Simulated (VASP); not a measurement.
Here is a VASP 6.6.1 calculation.

The input POSCAR:

```
PbS
1.0
    0.0000000000      2.9657500000      2.9657500000
    2.9657500000      0.0000000000      2.9657500000
    2.9657500000      2.9657500000      0.0000000000
Pb S
1 1
Direct
    0.0000000000      0.0000000000      0.0000000000
    0.5000000000      0.5000000000      0.5000000000
```

File INCAR.step1:

```
SYSTEM = PbS
ALGO = Normal
EDIFF = 1E-5
ENCUT = 520
GGA = PE
ISIF = 2
ISMEAR = -1
LASPH = .TRUE.
LCHARG = .FALSE.
LREAL = .FALSE.
LWAVE = .TRUE.
NBANDS = 17
NELM = 80
PREC = Accurate
SIGMA = 0.05
```

The input INCAR.step2:

```
SYSTEM = PbS
AEXX = 0.25
ALGO = Normal
EDIFF = 1E-7
ENCUT = 520
GGA = PE
ISIF = 2
ISMEAR = -1
ISTART = 1
LASPH = .TRUE.
LCHARG = .FALSE.
LHFCALC = .TRUE.
LREAL = .FALSE.
LWAVE = .FALSE.
NBANDS = 17
NELM = 80
PREC = Accurate
PRECFOCK = Normal
SIGMA = 0.05
```

KPOINTS

```
k-points
0
G
  4 4 4
  0 0 0
```

Potentials or basis: VASP PAW PBE potentials, release 64 (Pb_d, S).

Command:

```sh
$ cat potpaw_PBE.64/Pb_d/POTCAR potpaw_PBE.64/S/POTCAR > POTCAR
$ cp INCAR.step1 INCAR
$ mpirun -np 1 vasp_std > vasp.out
$ cp INCAR.step2 INCAR
$ mpirun -np 1 vasp_std > vasp.out
```

Problem. Predict the band gap on the k mesh.

Solution. 1.48 eV.

Problem. What does it give for the pressure?

Solution. 1.0 GPa.

Caveat: the k points lie up to 0.46 Å⁻¹ apart; the PAW data sets were made with another functional, which shifts forces and pressure a little; spin-orbit coupling is left out, which moves the levels of the heavy elements. A k mesh can miss the band edges.

Timing: the PBE0 single point behind this (2 atoms in its input) took 14 min of wall time on one MPI rank of Intel Xeon Platinum 8259CL (Skylake/Cascade Lake). The host was shared with other jobs.
